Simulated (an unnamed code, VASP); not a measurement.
One calculation of NaI, two programs

```
CELL_PARAMETERS angstrom
4.03474 -0.06560 -0.06560
-0.06560 4.03474 -0.06560
-0.06560 -0.06560 4.03474
ATOMIC_POSITIONS crystal
Na 0.00000 0.00000 0.00000
I 0.50000 0.50000 0.50000
```

Change from the starting cell: epitaxial_111 strain +1.5%.

Alike in both runs: task single point; functional PBE; k mesh 6 × 6 × 6; occupations fermi-dirac, width 0.02 eV; no spin polarisation.

|  | VASP | unnamed code |
| --- | --- | --- |
| version | VASP 6.6.1 | unnamed code |
| potentials or method | VASP PAW PBE potentials, release 64 (Na_pv, I) | plane waves, PAW |
| plane-wave cutoff (eV) | 520 | 420 |
| valence electrons in the cell | 14 | 26 |

```tsv
	VASP	unnamed code	unnamed code less VASP
gap on the k mesh at the Fermi level (eV)	2.32	2.33	+0.003
pressure (GPa)	0.4	0.4	0.00
traceless stress, the component that is largest in VASP (GPa)	-0.06	-0.06	-0.001
```

VASP's potentials hold 14 valence electrons a cell and the unnamed code's 26, so a difference there can come from the potentials and not from the codes.

Neither program's run includes spin-orbit coupling.

Cost of the runs:

- unnamed code: 2.2 s of wall time on 4 threads (processor not recorded), started by `dft run input.yaml --threads 4 --pin off --max-ram 3686MiB --backend cpu --events-out ev --progress --plain --runs-dir out`.

Each time is that of a single run on a shared host, so it is rough. A time includes anything else that the run computed. The unnamed code was a development build.
